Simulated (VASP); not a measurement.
# Si16Au (a cell with a defect) in VASP: single point with PBE

Aim: the single point of Si16Au (a cell with a defect) with PBE.

Everything below comes from runs of VASP 6.6.1. Logs are shortened: lines on timing, memory, paths and dates and some standing lists are left out, and cuts for length are marked.

### 1 The cell of the first run

The cell holds a defect, 17 atoms: a = 7.679 Å, b = 7.679 Å, c = 7.679 Å, α = 60.00°, β = 60.00°, γ = 60.00°.

### 2 Single point, PBE, collinear spin

Contents of INCAR:

```
PREC = Accurate ; ENCUT = 520
EDIFF = 1E-6 ; ISMEAR = 0
SIGMA = 0.05 ; LREAL = Auto
LASPH = True ; NELM = 150
ALGO = Normal ; ISIF = 2
LWAVE = False ; LCHARG = False
ISPIN = 2 ; MAGMOM = 0 0 0 0 0 0 0 0 0 0 0 0 0 0 0 0 1
LORBIT = 11 ; LMAXMIX = 4
GGA = PE ; NBANDS = 56
```

Contents of KPOINTS:

```
Automatic mesh
0
Gamma
  2 2 2
```

Contents of POSCAR:

```
Si16Au
1.0
    0.0000000000      5.4300000000      5.4300000000
    5.4300000000      0.0000000000      5.4300000000
    5.4300000000      5.4300000000      0.0000000000
Si Au
16 1
Direct
   -0.0449535438      0.0143643529      0.0163954876
    0.1293956730      0.1087076009      0.1078775737
    0.0176254496     -0.0361500387      0.5091553420
    0.1266669142      0.1092479282      0.6553732987
    0.0192094050      0.5088330978     -0.0370245640
    0.1291438886      0.6541196873      0.1082405221
    0.0172611807      0.5094060870      0.5095617265
    0.1909375935      0.6033232241      0.6024436109
    0.5004113116     -0.0062473178     -0.0047200685
    0.5846096128      0.1377978054      0.1400053065
    0.4974850259     -0.0052784331      0.5132126344
    0.6463883078      0.1065258635      0.6237550419
    0.5002154863      0.5107305457     -0.0045196078
    0.6484635466      0.6225689911      0.1065795899
    0.5613153059      0.4794478441      0.4798463785
    0.6460880866      0.6234996513      0.6239706391
    0.0745752356      0.3085100201      0.3084858784
```

Potentials or basis: VASP PAW PBE potentials, release 64 (Si, Au).

The run is started by

```
$ cat potpaw_PBE.64/Si/POTCAR potpaw_PBE.64/Au/POTCAR > POTCAR
$ mpirun -np 1 vasp_std > vasp.out
```

OUTCAR:

```text
PREC = Accurate
   ENCUT = 520
   EDIFF = 1E-6
   ISMEAR = 0
   LREAL = Auto
   LASPH = True
   NELM = 150
   ISIF = 2
   ISPIN = 2
   LORBIT = 11
   GGA = PE

 ion  position               nearest neighbor table
   1  0.955  0.014  0.016-   2 2.29   6 2.29   4 2.29  10 2.32
   2  0.129  0.109  0.108-   1 2.29   9 2.33  17 2.44   5 2.51   3 2.52
   3  0.018  0.964  0.509-   8 2.29  12 2.33  17 2.44   4 2.52   2 2.52
   4  0.127  0.109  0.655-   1 2.29  11 2.33  17 2.44   7 2.51   3 2.52
   5  0.019  0.509  0.963-   8 2.29  14 2.33  17 2.45   2 2.51   6 2.52
   6  0.129  0.654  0.108-   1 2.29  13 2.33  17 2.44   5 2.52   7 2.52
   7  0.017  0.509  0.510-   8 2.29  16 2.33  17 2.45   4 2.51   6 2.52
   8  0.191  0.603  0.602-   5 2.29   3 2.29   7 2.29  15 2.32
   9  0.500  0.994  0.995-   2 2.33  14 2.33  12 2.33  10 2.35
  10  0.585  0.138  0.140-   1 2.32  11 2.35  13 2.35   9 2.35  17 3.20
  11  0.497  0.995  0.513-   4 2.33  16 2.33  12 2.33  10 2.35
  12  0.646  0.107  0.624-   3 2.33  11 2.33   9 2.33  15 2.35
  13  0.500  0.511  0.995-   6 2.33  14 2.33  16 2.33  10 2.35
  14  0.648  0.623  0.107-   5 2.33   9 2.33  13 2.33  15 2.35
  15  0.561  0.479  0.480-   8 2.32  12 2.35  16 2.35  14 2.35  17 3.22
  16  0.646  0.623  0.624-   7 2.33  11 2.33  13 2.33  15 2.35
  17  0.075  0.309  0.308-   6 2.44   2 2.44   4 2.44   3 2.44   5 2.45   7 2.45  10 3.20  15 3.22

  LATTYP: Found a face centered cubic cell.
 ALAT       =    10.8600000000

  Lattice vectors:

 A1 = (   0.0000000000,   5.4300000000,   5.4300000000)
 A2 = (   5.4300000000,   0.0000000000,   5.4300000000)
 A3 = (   5.4300000000,   5.4300000000,   0.0000000000)

Analysis of symmetry for initial positions (statically):
=====================================================================
 Subroutine PRICEL returns:
 Original cell was already a primitive cell.

 Routine SETGRP: Setting up the symmetry group for a
 face centered cubic supercell.

 Subroutine GETGRP returns: Found  1 space group operations
 (whereof  1 operations were pure point group operations)
 out of a pool of 48 trial point group operations.

The static configuration has the point symmetry C_1 .

Analysis of symmetry for dynamics (positions and initial velocities):
=====================================================================
 Subroutine PRICEL returns:
 Original cell was already a primitive cell.

 Routine SETGRP: Setting up the symmetry group for a
 face centered cubic supercell.

 Subroutine GETGRP returns: Found  1 space group operations
 (whereof  1 operations were pure point group operations)
 out of a pool of 48 trial point group operations.

The dynamic configuration has the point symmetry C_1 .

Analysis of structural, dynamic, and magnetic symmetry:
=====================================================================
 Subroutine PRICEL returns:
 Original cell was already a primitive cell.

 Routine SETGRP: Setting up the symmetry group for a
 face centered cubic supercell.

 Subroutine GETGRP returns: Found  1 space group operations
 (whereof  1 operations were pure point group operations)
 out of a pool of 48 trial point group operations.

The overall configuration has the point symmetry C_1 .

 Subroutine INISYM returns: Found  1 space group operations
 (whereof  1 operations are pure point group operations),
 and found     1 'primitive' translations

----------------------------------------------------------------------------------------

                                     Primitive cell

  volume of cell :     320.2060

  direct lattice vectors                    reciprocal lattice vectors
     0.000000000  5.430000000  5.430000000    -0.092081031  0.092081031  0.092081031
     5.430000000  0.000000000  5.430000000     0.092081031 -0.092081031  0.092081031
     5.430000000  5.430000000  0.000000000     0.092081031  0.092081031 -0.092081031

  length of vectors
     7.679179644  7.679179644  7.679179644     0.159489025  0.159489025  0.159489025

  position of ions in fractional coordinates (direct lattice)
     0.955046456  0.014364353  0.016395488
     0.129395673  0.108707601  0.107877574
     0.017625450  0.963849961  0.509155342
     0.126666914  0.109247928  0.655373299
     0.019209405  0.508833098  0.962975436
     0.129143889  0.654119687  0.108240522
[... 9 lines left out ...]
     0.646088087  0.623499651  0.623970639
     0.074575236  0.308510020  0.308485878

  ion indices of the primitive-cell ions
   primitive index   ion index
                 1           1
                 2           2
                 3           3
                 4           4
                 5           5
                 6           6
[... 9 lines left out ...]
                16          16
                17          17

----------------------------------------------------------------------------------------

 KPOINTS: Automatic mesh

Automatic generation of k-mesh.
 Grid dimensions read from file:
 generate k-points for:    2    2    2

 Generating k-lattice:

  Cartesian coordinates                     Fractional coordinates (reciprocal lattice)
    -0.046040516  0.046040516  0.046040516     0.500000000  0.000000000  0.000000000
     0.046040516 -0.046040516  0.046040516     0.000000000  0.500000000  0.000000000
     0.046040516  0.046040516 -0.046040516     0.000000000  0.000000000  0.500000000

  Length of vectors
     0.079744512  0.079744512  0.079744512

  Shift w.r.t. Gamma in fractional coordinates (k-lattice)
     0.000000000  0.000000000  0.000000000

 Subroutine IBZKPT returns following result:
 ===========================================

 Found      8 irreducible k-points:

 Following reciprocal coordinates:
            Coordinates               Weight
  0.000000  0.000000  0.000000      1.000000
  0.500000  0.000000  0.000000      1.000000
  0.000000  0.500000  0.000000      1.000000
  0.000000  0.000000  0.500000      1.000000
  0.500000  0.500000  0.500000      1.000000
  0.500000  0.500000  0.000000      1.000000
  0.000000  0.500000  0.500000      1.000000
  0.500000  0.000000  0.500000      1.000000
   k-points           NKPTS =      8   k-points in BZ     NKDIM =      8   number of bands    NBANDS=     56
   number of dos      NEDOS =    301   number of ions     NIONS =     17
   total plane-waves  NPLWV = 216000
   dimension x,y,z NGX =    60 NGY =   60 NGZ =   60
   dimension x,y,z NGXF=   120 NGYF=  120 NGZF=  120
   ions per type =              16   1
   NGX,Y,Z   is equivalent  to a cutoff of  12.99, 12.99, 12.99 a.u.
   NGXF,Y,Z  is equivalent  to a cutoff of  25.98, 25.98, 25.98 a.u.
 SYSTEM =  unknown system
   PREC   = accura    normal or accurate (medium, high low for compatibility)
   ISTART =      0    job   : 0-new  1-cont  2-samecut
   ICHARG =      2    charge: 1-file 2-atom 10-const
   ISPIN  =      2    spin polarized calculation?
   LNONCOLLINEAR =      F non collinear calculations
   LSORBIT =      F    spin-orbit coupling
   LASPH  =      T    aspherical Exc in radial PAW
   ENCUT  =  520.0 eV  38.22 Ry    6.18 a.u.  14.28 14.28 14.28*2*pi/ulx,y,z
   NELM   =    150;   NELMIN=  2; NELMDL= -5     # of ELM steps
   EDIFF  = 0.1E-05   stopping-criterion for ELM
   LREAL  =      T    real-space projection
   EDIFFG = 0.1E-04   stopping-criterion for IOM
   NSW    =      0    number of steps for IOM
   IBRION =     -1    ionic relax: 0-MD 1-quasi-New 2-CG
   NFREE  =      0    steps in history (QN), initial steepest desc. (CG)
   ISIF   =      2    stress and relaxation
   ISYM   =      2    0-nonsym 1-usesym 2-fastsym
   POTIM  = 0.5000    time-step for ionic-motion
   TEBEG  =    0.0;   TEEND  =   0.0 temperature during run
   PSTRESS=    0.0 pullay stress
   NELECT =      75.0000    total number of electrons
   NUPDOWN=      -1.0000    fix difference up-down
   EMIN   =  10.00;   EMAX   =-10.00  energy-range for DOS
   EFERMI =   0.00;   METHOD = LEGACY
   ISMEAR =     0;   SIGMA  =   0.05  broadening in eV -4-tet -1-fermi 0-gaus
   EFERMI_NEDOS =   21; number of points for ismear=-14 and -15
   IALGO  =     38    algorithm
   IMIX   =      4    mixing-type and parameters
     AMIX     =   0.40;   BMIX     =  1.00
     AMIX_MAG =   1.60;   BMIX_MAG =  1.00
  volume/ion in A,a.u.               =      18.84       127.11
  Fermi-wavevector in a.u.,A,eV,Ry     =   1.009142  1.907001 13.855720  1.018367
  Thomas-Fermi vector in A             =   2.142052
   LORBIT       =     11    0 simple, 1 ext, 2 COOP (PROOUT), +10 PAW based schemes
   GGA     = PE    functional components
   LHFCALC =     F    Hartree Fock is set to
   AEXX    =    0.0000 exact exchange contribution
   IVDW    =     0    specifies the selected vdW correction
   LEPSILON=     F    determine dielectric tensor
   LRPA    =     F    only Hartree local field effects (RPA)
 spin polarized calculation
 Gauss-broadening in eV      SIGMA  =   0.05
  energy-cutoff  :      520.00
  volume of cell :      320.21
 maximum number of plane-waves:      8646
 NGX is ok and might be reduce to    60

 number of electron      75.0000001 magnetization       0.0009273

 number of electron      75.0000001 magnetization      -0.0000309

 Free energy of the ion-electron system (eV)
  ---------------------------------------------------
  ext. energy  EPLUGINS =         0.00000000
  ---------------------------------------------------
  free energy    TOTEN  =       -86.02585993 eV

  energy without entropy =      -86.01837413  energy(sigma->0) =      -86.02211703

 E-fermi :   7.1573     XC(G=0):  -9.8072

 val. band max:        7.1484579971   @ k =   0.0000   0.0000   0.0000
 cond. band min:       7.1634350706   @ k =   0.0000   0.0000   0.0000
 fundamental gap:      0.0149770734
 Fermi energy:         7.1572885702

 spin component 1

 k-point     1 :       0.0000    0.0000    0.0000
  band No.  band energies     occupation
      1      -5.8023      1.00000
      2      -3.5176      1.00000
      3      -3.3546      1.00000
      4      -3.1902      1.00000
      5      -3.1828      1.00000
      6      -2.1922      1.00000
[... 41 lines left out ...]
     48       8.8147      0.00000
     49       8.8228      0.00000
[... 362 lines left out ...]
     48      10.5905      0.00000
     49      10.6126      0.00000
 Fermi energy:         7.1572885702

 spin component 2

 k-point     1 :       0.0000    0.0000    0.0000
  band No.  band energies     occupation
      1      -5.8023      1.00000
      2      -3.5176      1.00000
      3      -3.3546      1.00000
      4      -3.1902      1.00000
      5      -3.1828      1.00000
      6      -2.1922      1.00000
[... 41 lines left out ...]
     48       8.8147      0.00000
     49       8.8228      0.00000
[... 362 lines left out ...]
     48      10.5905      0.00000
     49      10.6126      0.00000
 [bands above 49 left out]

------------------------ aborting loop because EDIFF is reached ----------------------------------------

  FORCE on cell =-STRESS in cart. coord.  units (eV):
  Direction    XX          YY          ZZ          XY          YZ          ZX
  --------------------------------------------------------------------------------------
  -------------------------------------------------------------------------------------
  Total       13.0855763     13.3524743     13.1030134      0.6810667     -0.7166914      0.7800379
  in kB       65.4747656     66.8102120     65.5620137      3.4077736     -3.5860251      3.9029843
  external PRESSURE =      65.9489971 kB  Pullay stress =       0.0000000 kB

 VOLUME and BASIS-vectors are now :
 -----------------------------------------------------------------------------
  energy-cutoff  :      520.00
  volume of cell :      320.21
      direct lattice vectors                 reciprocal lattice vectors
     0.000000000  5.430000000  5.430000000    -0.092081031  0.092081031  0.092081031
     5.430000000  0.000000000  5.430000000     0.092081031 -0.092081031  0.092081031
     5.430000000  5.430000000  0.000000000     0.092081031  0.092081031 -0.092081031

 POSITION                                       TOTAL-FORCE (eV/Angst)
 -----------------------------------------------------------------------------------
      0.16703      5.27493      5.26390        -0.021665     -0.004468      0.017158
      1.17606      1.28839      1.29290         0.017531     -0.002186     -0.013873
      7.99842      2.86042      5.32941         0.006079      0.010495      0.011938
      4.15189      4.24648      1.28102         0.011712     -0.002862     -0.023398
      7.99192      5.33326      2.86727         0.005876      0.020126      0.004033
      4.13962      1.28900      4.25312         0.008744     -0.006355     -0.015033
[... 9 lines left out ...]
      6.77376      6.89642      6.89386        -0.011317      0.011843      0.009440
      3.35029      2.08002      2.08015         0.007491     -0.000228     -0.005710
 -----------------------------------------------------------------------------------
    total drift:                               -0.000489     -0.002222     -0.001834

  FREE ENERGIE OF THE ION-ELECTRON SYSTEM (eV)
  ---------------------------------------------------
  free  energy   TOTEN  =       -86.0258599311 eV

  energy  without entropy=      -86.0183741266  energy(sigma->0) =      -86.02211703

 total charge

# of ion       s       p       d       tot
------------------------------------------
    1        0.755   0.960   0.000   1.715
    2        0.743   0.934   0.000   1.677
    3        0.743   0.933   0.000   1.676
    4        0.742   0.934   0.000   1.676
    5        0.742   0.935   0.000   1.677
    6        0.743   0.934   0.000   1.677
[... 9 lines left out ...]
   16        0.745   0.956   0.000   1.700
   17        0.765   0.572   8.719  10.056
--------------------------------------------------
tot         12.691  15.725   8.719  37.134

 magnetization (x)

# of ion       s       p       d       tot
------------------------------------------
    1        0.000   0.000   0.000   0.000
    2       -0.000  -0.000   0.000  -0.000
    3       -0.000  -0.000   0.000  -0.000
    4       -0.000  -0.000   0.000  -0.000
    5       -0.000  -0.000   0.000  -0.000
    6       -0.000  -0.000   0.000  -0.000
[... 9 lines left out ...]
   16       -0.000   0.000   0.000   0.000
   17       -0.000  -0.000  -0.000  -0.000
--------------------------------------------------
tot         -0.000  -0.000  -0.000  -0.000
```

It took 6.2 min on 1 thread of Intel Xeon Platinum 8488C (Sapphire Rapids), shared host; peak memory 0.72 GiB.

What came out:

| Property | Result |
| --- | --- |
| Free energy | -86.0259 eV |
| Pressure | 6.6 GPa |
| Largest force | 0.028 eV/Å |
| Net moment | 0.00 μB per cell |
| Valence electrons inside the program's atomic spheres | Si 1.72, 1.68, 1.70, 1.69 (each value once); Au 10.06 |

Forces on the atoms (eV/Å):
```
Si  -0.022 -0.004  0.017
Si   0.018 -0.002 -0.014
Si   0.006  0.010  0.012
Si   0.012 -0.003 -0.023
Si   0.006  0.020  0.004
Si   0.009 -0.006 -0.015
Si  -0.016  0.007  0.003
Si   0.001 -0.020  0.002
Si   0.004 -0.015 -0.001
Si  -0.002 -0.010 -0.002
Si   0.004  0.009  0.000
Si  -0.012  0.013  0.007
Si   0.005 -0.016 -0.003
Si  -0.002  0.000  0.001
Si  -0.005  0.005  0.008
Si  -0.011  0.012  0.009
Au   0.007  0.000 -0.006
```

Caveat: the k points lie up to 0.50 Å⁻¹ apart; spin-orbit coupling is left out, which moves the levels of the heavy elements.
